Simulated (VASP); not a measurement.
Wanted: the native input for a VASP 6.6.1 run.

| Item | Value |
| --- | --- |
| Task | single point |
| Functional | PBE |
| Potentials or basis | VASP PAW PBE potentials, release 64 (In_d, P) |
| Cutoff | 400 eV |
| k mesh | 1 × 1 × 1 |
| Occupations | fermi-dirac, width 0.01 eV |
| Spin | collinear spin |
| Fixed moment | 1 μB |
| Dipole correction | no |
| Further INCAR settings | LREAL = Auto; ALGO = Normal; EDIFF = 1e-06; NBANDS = 166 |

The structure of In16P15 (a cell with a defect) lies in POSCAR:

```
In16P15
1.0
   -5.9074922161      5.9074922161     -5.9074922161
    5.9074922161      5.9074922161      5.9074922161
    5.9074922161     -5.9074922161     -5.9074922161
In P
16 15
Direct
   -0.0045709305     -0.0011187087     -0.0041664935
    0.0110377752      0.2612588191      0.7628683522
   -0.0115885784      0.5009083345      0.5006356900
    0.0041818239      0.7496508804      0.2540327638
    0.2507824094     -0.0035930389      0.7474736200
    0.2505244314      0.2385719710      0.5005893881
    0.2696645146      0.5198934526      0.2943699560
    0.2529849292      0.7505335913      0.0059720389
    0.5252354296     -0.0184814694      0.5007733960
    0.4990980538      0.2543997148      0.2536299909
    0.5001780810      0.5032688031      0.0058675032
    0.4743066020      0.7243068427      0.7077459909
    0.7491065560     -0.0007766580      0.2387118874
    0.7487275224      0.2457823127     -0.0038401291
    0.7464333137      0.5014976947      0.7474949387
    0.7299552034      0.7744963998      0.5004142125
    0.0026447004      0.0044119539      0.7502199352
   -0.0001767428      0.2501187505      0.5008046309
   -0.0031092439      0.4967029927      0.2522180159
   -0.0004878649      0.7501709179      0.0008486690
    0.2672187006     -0.0096807428      0.5008281227
    0.2461993828      0.2469795529      0.2520549954
    0.2591950540      0.5095376378      0.0267402097
    0.2446924039      0.7452386975      0.7496999800
    0.5046802984      0.0036135454      0.2506775414
    0.4997029358      0.2496437391      0.0005319341
    0.4950331050      0.4947090086      0.7495808843
    0.7323886246     -0.0173829482     -0.0263594705
    0.7546651272      0.2536687014      0.7508799972
    0.7400103174      0.5168986724      0.5004702045
    0.7531881972      0.7548097156      0.2508688210
```

These files were run (other wordings do the same):

INCAR

```
ALGO = Normal
EDIFF = 1E-6
ENCUT = 400
GGA = PE
GGA_COMPAT = False
ISIF = 2
ISMEAR = -1
ISPIN = 2
LASPH = True
LCHARG = False
LORBIT = 11
LREAL = Auto
LWAVE = False
MAGMOM = 0 0 0 0 0 0 0.04 0 0.04 0 0 0.04 0 0 0 0.04 0.04 0 0.04 0.03 0 0.04 0 0.04 0.04 0.03 0.04 0 0.04 0 0.04
NBANDS = 166
NELM = 200
NUPDOWN = 1.0
PREC = Accurate
SIGMA = 0.01
```

KPOINTS

```
k-points
0
Gamma
  1 1 1
```

Potentials or basis: VASP PAW PBE potentials, release 64 (In_d, P).

Command:

```bash
$ cat potpaw_PBE.64/In_d/POTCAR potpaw_PBE.64/P/POTCAR > POTCAR
$ mpirun -np 1 vasp_gam > vasp.out
```

It gave:

The pressure is 0.3 GPa, the largest force is 0.228 eV/Å and the net moment is 1.00 μB per cell. The site moments are In +0.00, -0.00, +0.06 (each value once); P +0.03, -0.00, +0.02, +0.00 (each value once) μB. The valence electrons inside the program's atomic spheres are In 11.45, 11.44, 11.43, 11.35 (each value once); P 2.51, 2.50, 2.52 (each value once).

Caveat: the k points lie up to 0.75 Å⁻¹ apart; the total moment is fixed, so each spin has its own Fermi level and the state may be an excited one.

Wall time 7.2 min on 1 thread of Oxide Virtual Turin-like Processor, on a shared host, peak memory 0.88 GiB.
